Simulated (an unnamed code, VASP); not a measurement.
## One calculation of Be, two programs

Contents of INCAR:

```
SYSTEM = Be
  PREC = Accurate
  ENCUT = 600
  EDIFF = 1E-6
  ISMEAR = -1
  SIGMA = 0.05
  LREAL = .FALSE.
  LASPH = .TRUE.
  NELM = 80
  ALGO = Normal
  ISIF = 3
  LWAVE = .FALSE.
  LCHARG = .FALSE.
  GGA = PE
  IBRION = 2
  NSW = 60
  EDIFFG = -0.005
```

The input KPOINTS:

```
regular mesh
0
G
  20 20 18
  0 0 0
```

File POSCAR:

```
Be
1.0
    2.1619738956      0.0000000000      0.0000000000
   -1.0809869478      1.8723243159      0.0000000000
    0.0000000000      0.0000000000      2.0322554619
Be
1
Direct
    0.0000000000      0.0000000000      0.0000000000
```

Input for the unnamed code:

```yaml
crystal:
  lattice:
    - [2.1619738956, 0.0, 0.0]
    - [-1.0809869478, 1.8723243159, 0.0]
    - [0.0, 0.0, 2.0322554619]
  atoms:
    - { symbol: Be, position: [0.0, 0.0, 0.0] }
kpoints:
  mp_grid: { grid: [20, 20, 18] }
scf:
  occupations: { method: fermi_dirac, width: 0.05 }
hamiltonian:
  xc: pbe
  pseudopotentials: { kind: paw }
output:
  forces: true
  stress: true
relax:
  f_tol: 0.005
  max_steps: 40
  cell: {}
```

Alike in both runs: task relaxation of cell and atoms; functional PBE; k mesh 20 × 20 × 18; occupations fermi-dirac, width 0.05 eV; no spin polarisation.

|  | VASP | unnamed code |
| --- | --- | --- |
| version | VASP 6.6.1 | unnamed code |
| potentials or method | VASP PAW PBE potentials, release 64 (Be) | PAW with the unnamed code's default frozen-core files, scalar-relativistic |
| plane-wave cutoff (eV) | 600 | 420 |
| valence electrons in the cell | 2 | 2 |

```csv
,VASP,unnamed code,unnamed code less VASP
relaxed volume (Å³/atom),9.82,9.80,-0.017
relaxed cell length with the largest relative difference (Å),2.145,2.143,-0.0015
```

Noted on VASP's run: the volume moved by over 15 %.

How long it took:

- unnamed code: 18 s of wall time on 1 thread of an Arm Neoverse V1, started by `dft run input.yaml --threads 1 --pin off --max-ram 2048MiB --backend cpu --events-out ev --progress --plain --runs-dir out`.

Each time is that of a single run on a host shared with other jobs, which can slow it. The unnamed code's time covers its whole relaxation, of 11 steps. The unnamed code was a development build.
